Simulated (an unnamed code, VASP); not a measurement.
**One calculation of K, two programs**

Contents of INCAR:

```
SYSTEM = K
  ALGO = Fast
  EDIFF = 1E-7
  ENCUT = 520
  GGA = PS
  ISIF = 2
  ISMEAR = 0
  LASPH = .TRUE.
  LCHARG = .FALSE.
  LREAL = .FALSE.
  LWAVE = .FALSE.
  NBANDS = 16
  NELM = 80
  PREC = Accurate
  SIGMA = 0.15
```

File KPOINTS:

```
k-points
0
G
  12 12 8
  0 0 0
```

File POSCAR:

```
K
1.0
    2.2942104084     -3.8089472643      0.0000000000
    2.2942104084      3.8089472643      0.0000000000
    0.0000000000      0.0000000000      8.8214200533
K
2
Direct
    0.8206130200      0.1793869800      0.2500000000
    0.1793869800      0.8206130200      0.7500000000
```

Input for the unnamed code:

```yaml
crystal:
  lattice:
    - [2.2942104084, -3.8089472643, 0.0]
    - [2.2942104084, 3.8089472643, 0.0]
    - [0.0, 0.0, 8.8214200533]
  atoms:
    - { symbol: K, position: [0.82061302, 0.17938698, 0.25] }
    - { symbol: K, position: [0.17938698, 0.82061302, 0.75] }
basis:
  ecutwfc: 420
kpoints:
  mp_grid: { grid: [12, 12, 8] }
hamiltonian:
  xc: pbesol
scf:
  occupations: { method: gaussian, width: 0.15 }
output:
  forces: true
  stress: true
  eigenvalues: true
```

Alike in both runs: task single point; functional PBEsol; k mesh 12 × 12 × 8; occupations gaussian, width 0.15 eV; no spin polarisation.

|  | VASP | unnamed code |
| --- | --- | --- |
| version | VASP 6.6.1 | unnamed code |
| potentials or method | VASP PAW PBE potentials, release 64 (K_sv) | scalar-relativistic, plane waves, PAW |
| plane-wave cutoff (eV) | 520 | 420 |
| valence electrons in the cell | 18 | 18 |

|  | VASP | unnamed code | unnamed code less VASP |
| --- | --- | --- | --- |
| gap on the k mesh at the Fermi level (eV) | none | none | - |
| pressure (GPa) | -0.2 | -0.2 | +0.01 |
| traceless stress, the component that is largest in VASP (GPa) | -0.65 | -0.65 | 0.000 |

VASP's potentials were made for PBE, not for PBEsol. A gap of «none» marks a metal or a gap that the smearing closes. The functional is the same, so the differences come from potentials, cutoffs and numerics.

Time and hardware:

|  | unnamed code | VASP |
| --- | --- | --- |
| wall time | 8.9 s | not given |
| run on | 1 thread | 1 core |
| processor | not recorded | Intel Xeon 6975P-C (Granite Rapids) |
| launch command | `dft run input.yaml --threads 1 --pin off --max-ram 1228MiB --backend cpu --events-out ev --progress --plain --runs-dir out` | `mpirun -np 1 vasp_std > vasp.out` |

Each run was timed once on a host shared with other jobs, which can slow it. A time includes anything else that the run computed. The unnamed code was a development build.
